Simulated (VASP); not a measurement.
# Sn2GeO3 (P4/nmm) in VASP: single point with PBE

Aim: the single point of Sn2GeO3 with PBE.

Everything below comes from runs of VASP 6.6.1. Logs are shortened: lines on timing, memory, paths and dates and some standing lists are left out, and cuts for length are marked.

**1. The cell of the first run**

It takes space group P4/nmm (No. 129, tetragonal). The conventional cell has a = 3.792 Å, b = 3.792 Å, c = 14.724 Å, α = 90.00°, β = 90.00°, γ = 90.00°. Sn (site symmetry 4mm) has 4 O at 2.24 Å within 3.0 Å. Within 3.0 Å of Sn (site symmetry 4mm) lie 4 O at 2.24 Å. Within 2.8 Å of Ge (site symmetry 4mm) lie 4 O at 2.13 Å. Within 3.0 Å of O (site symmetry 2mm) lie 4 Sn at 2.24 Å and 4 O at 2.68 Å. Within 2.8 Å of O (site symmetry -4m2) lie 4 Ge at 2.13 Å and 4 O at 2.68 Å.

**2. Single point, PBE**

INCAR reads:

```
ALGO     = Normal         # electronic algorithm
EDIFF    = 1E-7           # SCF threshold, eV
ENCUT    = 520            # plane-wave cutoff, eV
GGA      = PE             # functional
ISIF     = 2              # what is computed and relaxed
ISMEAR   = 0              # smearing method
LASPH    = True           # aspherical terms in the spheres
LCHARG   = False          # write CHGCAR
LREAL    = False          # projectors in reciprocal space
LWAVE    = False          # write WAVECAR
NBANDS   = 72             # bands
NELM     = 80             # most SCF steps
PREC     = Accurate       # precision mode
SIGMA    = 0.02           # smearing width, eV
```

KPOINTS reads:

```
k-points
0
Gamma
  8 8 2
```

POSCAR reads:

```
Sn2GeO3
1.0
    3.7920761350      0.0000000000      0.0000000000
    0.0000000000      3.7920761350      0.0000000000
    0.0000000000      0.0000000000     14.7242391504
Sn Ge O
4 2 6
Direct
    0.0000000000      0.5000000000      0.9055480077
    0.0000000000      0.5000000000      0.2556771849
    0.5000000000      0.0000000000      0.0944519923
    0.5000000000      0.0000000000      0.7443228151
    0.0000000000      0.5000000000      0.5660157875
    0.5000000000      0.0000000000      0.4339842125
    0.5000000000      0.5000000000      0.8250973248
    0.5000000000      0.5000000000      0.1749026752
    0.5000000000      0.5000000000      0.5000000000
    0.0000000000      0.0000000000      0.8250973248
    0.0000000000      0.0000000000      0.1749026752
    0.0000000000      0.0000000000      0.5000000000
```

Potentials or basis: VASP PAW PBE potentials, release 64 (Sn_d, Ge_d, O).

On the command line:

```sh
> cat potpaw_PBE.64/Sn_d/POTCAR potpaw_PBE.64/Ge_d/POTCAR potpaw_PBE.64/O/POTCAR > POTCAR
> mpirun -np 1 vasp_std > vasp.out
```

OUTCAR:

```text
EDIFF = 1E-7
   ENCUT = 520
   GGA = PE
   ISIF = 2
   ISMEAR = 0
   LASPH = True
   LREAL = False
   NELM = 80
   PREC = Accurate

 ion  position               nearest neighbor table
   1  0.000  0.500  0.906-   7 2.24  10 2.24  10 2.24   7 2.24   4 3.58   4 3.58   4 3.58   4 3.58

   2  0.000  0.500  0.256-   8 2.24  11 2.24  11 2.24   8 2.24   3 3.58   3 3.58   3 3.58   3 3.58

   3  0.500  0.000  0.094-   8 2.24  11 2.24   8 2.24  11 2.24   2 3.58   2 3.58   2 3.58   2 3.58

   4  0.500  0.000  0.744-   7 2.24  10 2.24   7 2.24  10 2.24   1 3.58   1 3.58   1 3.58   1 3.58

   5  0.000  0.500  0.566-   9 2.13  12 2.13  12 2.13   9 2.13
   6  0.500  0.000  0.434-   9 2.13  12 2.13   9 2.13  12 2.13
   7  0.500  0.500  0.825-   1 2.24   1 2.24   4 2.24   4 2.24
   8  0.500  0.500  0.175-   3 2.24   3 2.24   2 2.24   2 2.24
   9  0.500  0.500  0.500-   5 2.13   6 2.13   6 2.13   5 2.13
  10  0.000  0.000  0.825-   1 2.24   1 2.24   4 2.24   4 2.24
  11  0.000  0.000  0.175-   3 2.24   3 2.24   2 2.24   2 2.24
  12  0.000  0.000  0.500-   5 2.13   6 2.13   5 2.13   6 2.13

  LATTYP: Found a simple tetragonal cell.
 ALAT       =     3.7920761350
 C/A-ratio  =     3.8828964995

  Lattice vectors:

 A1 = (   3.7920761350,   0.0000000000,   0.0000000000)
 A2 = (   0.0000000000,   3.7920761350,   0.0000000000)
 A3 = (   0.0000000000,   0.0000000000,  14.7242391504)

Analysis of symmetry for initial positions (statically):
=====================================================================
 Subroutine PRICEL returns:
 Original cell was already a primitive cell.

 Routine SETGRP: Setting up the symmetry group for a
 simple tetragonal supercell.

 Subroutine GETGRP returns: Found 16 space group operations
 (whereof  8 operations were pure point group operations)
 out of a pool of 16 trial point group operations.

The static configuration has the point symmetry D_2d.
 The point group associated with its full space group is D_4h.

Analysis of symmetry for dynamics (positions and initial velocities):
=====================================================================
 Subroutine PRICEL returns:
 Original cell was already a primitive cell.

 Routine SETGRP: Setting up the symmetry group for a
 simple tetragonal supercell.

 Subroutine GETGRP returns: Found 16 space group operations
 (whereof  8 operations were pure point group operations)
 out of a pool of 16 trial point group operations.

The dynamic configuration has the point symmetry D_2d.
 The point group associated with its full space group is D_4h.

 Subroutine INISYM returns: Found 16 space group operations
 (whereof  8 operations are pure point group operations),
 and found     1 'primitive' translations

----------------------------------------------------------------------------------------

                                     Primitive cell

  volume of cell :     211.7322

  direct lattice vectors                    reciprocal lattice vectors
     3.792076135  0.000000000  0.000000000     0.263707785  0.000000000  0.000000000
     0.000000000  3.792076135  0.000000000     0.000000000  0.263707785  0.000000000
     0.000000000  0.000000000 14.724239150     0.000000000  0.000000000  0.067915224

  length of vectors
     3.792076135  3.792076135 14.724239150     0.263707785  0.263707785  0.067915224

  position of ions in fractional coordinates (direct lattice)
     0.000000000  0.500000000  0.905548008
     0.000000000  0.500000000  0.255677185
     0.500000000  0.000000000  0.094451992
     0.500000000  0.000000000  0.744322815
     0.000000000  0.500000000  0.566015787
     0.500000000  0.000000000  0.433984213
     0.500000000  0.500000000  0.825097325
     0.500000000  0.500000000  0.174902675
     0.500000000  0.500000000  0.500000000
     0.000000000  0.000000000  0.825097325
     0.000000000  0.000000000  0.174902675
     0.000000000  0.000000000  0.500000000

  ion indices of the primitive-cell ions
   primitive index   ion index
                 1           1
                 2           2
                 3           3
                 4           4
                 5           5
                 6           6
                 7           7
                 8           8
                 9           9
                10          10
                11          11
                12          12

----------------------------------------------------------------------------------------

 KPOINTS: k-points

Automatic generation of k-mesh.
 Grid dimensions read from file:
 generate k-points for:    8    8    2

 Generating k-lattice:

  Cartesian coordinates                     Fractional coordinates (reciprocal lattice)
     0.032963473  0.000000000  0.000000000     0.125000000  0.000000000  0.000000000
     0.000000000  0.032963473  0.000000000     0.000000000  0.125000000  0.000000000
     0.000000000  0.000000000  0.033957612     0.000000000  0.000000000  0.500000000

  Length of vectors
     0.032963473  0.032963473  0.033957612

  Shift w.r.t. Gamma in fractional coordinates (k-lattice)
     0.000000000  0.000000000  0.000000000

 Subroutine IBZKPT returns following result:
 ===========================================

 Found     30 irreducible k-points:

 Following reciprocal coordinates:
            Coordinates               Weight
  0.000000  0.000000  0.000000      1.000000
  0.125000  0.000000  0.000000      4.000000
  0.250000  0.000000  0.000000      4.000000
  0.375000  0.000000  0.000000      4.000000
  0.500000  0.000000  0.000000      2.000000
  0.125000  0.125000  0.000000      4.000000
[... 16 lines left out ...]
  0.375000  0.125000  0.500000      8.000000
  0.500000  0.125000  0.500000      4.000000
 [... further k-points ...]
   k-points           NKPTS =     30   k-points in BZ     NKDIM =     30   number of bands    NBANDS=     72
   number of dos      NEDOS =    301   number of ions     NIONS =     12
   total plane-waves  NPLWV =  87808
   dimension x,y,z NGX =    28 NGY =   28 NGZ =  112
   dimension x,y,z NGXF=    56 NGYF=   56 NGZF=  224
   ions per type =               4   2   6
   NGX,Y,Z   is equivalent  to a cutoff of  12.28, 12.28, 12.65 a.u.
   NGXF,Y,Z  is equivalent  to a cutoff of  24.55, 24.55, 25.29 a.u.
 SYSTEM =  unknown system
   PREC   = accura    normal or accurate (medium, high low for compatibility)
   ISTART =      0    job   : 0-new  1-cont  2-samecut
   ICHARG =      2    charge: 1-file 2-atom 10-const
   ISPIN  =      1    spin polarized calculation?
   LNONCOLLINEAR =      F non collinear calculations
   LSORBIT =      F    spin-orbit coupling
   LASPH  =      T    aspherical Exc in radial PAW
   ENCUT  =  520.0 eV  38.22 Ry    6.18 a.u.   7.05  7.05 27.38*2*pi/ulx,y,z
   NELM   =     80;   NELMIN=  2; NELMDL= -5     # of ELM steps
   EDIFF  = 0.1E-06   stopping-criterion for ELM
   LREAL  =      F    real-space projection
   EDIFFG = 0.1E-05   stopping-criterion for IOM
   NSW    =      0    number of steps for IOM
   IBRION =     -1    ionic relax: 0-MD 1-quasi-New 2-CG
   NFREE  =      0    steps in history (QN), initial steepest desc. (CG)
   ISIF   =      2    stress and relaxation
   ISYM   =      2    0-nonsym 1-usesym 2-fastsym
   POTIM  = 0.5000    time-step for ionic-motion
   TEBEG  =    0.0;   TEEND  =   0.0 temperature during run
   PSTRESS=    0.0 pullay stress
   NELECT =     120.0000    total number of electrons
   NUPDOWN=      -1.0000    fix difference up-down
   EMIN   =  10.00;   EMAX   =-10.00  energy-range for DOS
   EFERMI =   0.00;   METHOD = LEGACY
   ISMEAR =     0;   SIGMA  =   0.02  broadening in eV -4-tet -1-fermi 0-gaus
   EFERMI_NEDOS =   21; number of points for ismear=-14 and -15
   IALGO  =     38    algorithm
   IMIX   =      4    mixing-type and parameters
     AMIX     =   0.40;   BMIX     =  1.00
     AMIX_MAG =   1.60;   BMIX_MAG =  1.00
  volume/ion in A,a.u.               =      17.64       119.07
  Fermi-wavevector in a.u.,A,eV,Ry     =   1.354793  2.560187 24.973003  1.835464
  Thomas-Fermi vector in A             =   2.481935
   LORBIT       =      0    0 simple, 1 ext, 2 COOP (PROOUT), +10 PAW based schemes
   GGA     = PE    functional components
   LHFCALC =     F    Hartree Fock is set to
   AEXX    =    0.0000 exact exchange contribution
   IVDW    =     0    specifies the selected vdW correction
   LEPSILON=     F    determine dielectric tensor
   LRPA    =     F    only Hartree local field effects (RPA)
 non-spin polarized calculation
 Gauss-broadening in eV      SIGMA  =   0.02
  energy-cutoff  :      520.00
  volume of cell :      211.73
 maximum number of plane-waves:      5744
   NGX = 15   NGY = 15   NGZ = 55

 number of electron     119.9999958 magnetization

 Free energy of the ion-electron system (eV)
  ---------------------------------------------------
  ext. energy  EPLUGINS =         0.00000000
  ---------------------------------------------------
  free energy    TOTEN  =       -68.54429246 eV

  energy without entropy =      -68.54429246  energy(sigma->0) =      -68.54429246

 E-fermi :   5.6191     XC(G=0):  -9.9721

 val. band max:        5.5179669710   @ k =   0.1250   0.0000   0.5000
 cond. band min:       6.3700839551   @ k =   0.5000   0.5000   0.0000
 fundamental gap:      0.8521169841
 Fermi energy:         5.6191280079

 k-point     1 :       0.0000    0.0000    0.0000
  band No.  band energies     occupation
      1     -19.1968      2.00000
      2     -19.0995      2.00000
      3     -19.0950      2.00000
      4     -19.0860      2.00000
      5     -19.0860      2.00000
      6     -19.0747      2.00000
[... 64 lines left out ...]
     71      10.8610      0.00000
     72      10.8610      0.00000
[... 1723 lines left out ...]
     71      11.1727      0.00000
     72      11.1727      0.00000

 [... further k-points ...]

------------------------ aborting loop because EDIFF is reached ----------------------------------------

  FORCE on cell =-STRESS in cart. coord.  units (eV):
  Direction    XX          YY          ZZ          XY          YZ          ZX
  --------------------------------------------------------------------------------------
  -------------------------------------------------------------------------------------
  Total        0.2534077      0.2534077      0.2467223      0.0000000      0.0000000      0.0000000
  in kB        1.9175359      1.9175359      1.8669471      0.0000000      0.0000000      0.0000000
  external PRESSURE =       1.9006730 kB  Pullay stress =       0.0000000 kB

 VOLUME and BASIS-vectors are now :
 -----------------------------------------------------------------------------
  energy-cutoff  :      520.00
  volume of cell :      211.73
      direct lattice vectors                 reciprocal lattice vectors
     3.792076135  0.000000000  0.000000000     0.263707785  0.000000000  0.000000000
     0.000000000  3.792076135  0.000000000     0.000000000  0.263707785  0.000000000
     0.000000000  0.000000000 14.724239150     0.000000000  0.000000000  0.067915224

 POSITION                                       TOTAL-FORCE (eV/Angst)
 -----------------------------------------------------------------------------------
      0.00000      1.89604     13.33351        -0.000000      0.000000      0.076299
      0.00000      1.89604      3.76465         0.000000     -0.000000      0.079816
      1.89604      0.00000      1.39073         0.000000      0.000000     -0.076299
      1.89604      0.00000     10.95959        -0.000000      0.000000     -0.079816
      0.00000      1.89604      8.33415        -0.000000     -0.000000      0.060980
      1.89604      0.00000      6.39009         0.000000      0.000000     -0.060980
      1.89604      1.89604     12.14893         0.000000     -0.000000      0.001715
      1.89604      1.89604      2.57531         0.000000      0.000000     -0.001715
      1.89604      1.89604      7.36212         0.000000     -0.000000      0.000000
      0.00000      0.00000     12.14893         0.000000      0.000000      0.001715
      0.00000      0.00000      2.57531        -0.000000      0.000000     -0.001715
      0.00000      0.00000      7.36212         0.000000      0.000000      0.000000
 -----------------------------------------------------------------------------------
    total drift:                                0.000000      0.000000      0.000000

  FREE ENERGIE OF THE ION-ELECTRON SYSTEM (eV)
  ---------------------------------------------------
  free  energy   TOTEN  =       -68.5442924590 eV

  energy  without entropy=      -68.5442924590  energy(sigma->0) =      -68.54429246
```

It took 18 min on 1 thread of Intel Xeon 8259CL, shared host; peak memory 0.5 GiB.

What came out:

```yaml
Free_energy: -68.5443 eV
Pressure: 0.2 GPa
Largest_force: 0.080 eV/Å
Band_gap_on_the_k_mesh: 0.85 eV (least direct gap 1.49 eV)
```

Forces in eV/Å, atoms in the order of the input:
```
Sn   0.000  0.000  0.076
Sn   0.000  0.000  0.080
Sn   0.000  0.000 -0.076
Sn   0.000  0.000 -0.080
Ge   0.000  0.000  0.061
Ge   0.000  0.000 -0.061
O    0.000  0.000  0.002
O    0.000  0.000 -0.002
O    0.000  0.000  0.000
O    0.000  0.000  0.002
O    0.000  0.000 -0.002
O    0.000  0.000  0.000
```

Caveat: spin-orbit coupling is left out, which moves the levels of the heavy elements.
